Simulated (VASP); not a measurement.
Input of a VASP 6.6.1 run:

INCAR

```
ALGO = Normal
EDIFF = 1E-6
ENCUT = 500
GGA = PS
GGA_COMPAT = F
ISIF = 2
ISMEAR = -1
LASPH = T
LCHARG = F
LREAL = F
LWAVE = F
NBANDS = 11
NELM = 120
PREC = Accurate
SIGMA = 0.05
```

File KPOINTS:

```
k-points
0
Gamma
  18 18 18
```

The input POSCAR:

```
Pt
1.0
    0.0000000000      1.9591311692      1.9591311692
    1.9591311692      0.0000000000      1.9591311692
    1.9591311692      1.9591311692      0.0000000000
Pt
1
Direct
    0.0000000000      0.0000000000      0.0000000000
```

Potentials or basis: VASP PAW PBE potentials, release 64 (Pt).

Command:

```console
$ cat potpaw_PBE.64/Pt/POTCAR > POTCAR
$ mpirun -np 1 vasp_std > vasp.out
```

(1) Predict the band gap on the k mesh.

(2) What does it give for the pressure?

## Answers

(1) zero (bands 5 and 6 overlap by 2.24 eV).

(2) -0.4 GPa.

Caveat: the PAW data sets were made with another functional, which shifts forces and pressure a little; spin-orbit coupling is left out, which moves the levels of the heavy elements.

Time and hardware: the PBEsol single point behind this took 26 s on one MPI rank of Intel Xeon 8481C. The host was shared with other jobs, which can slow a run.
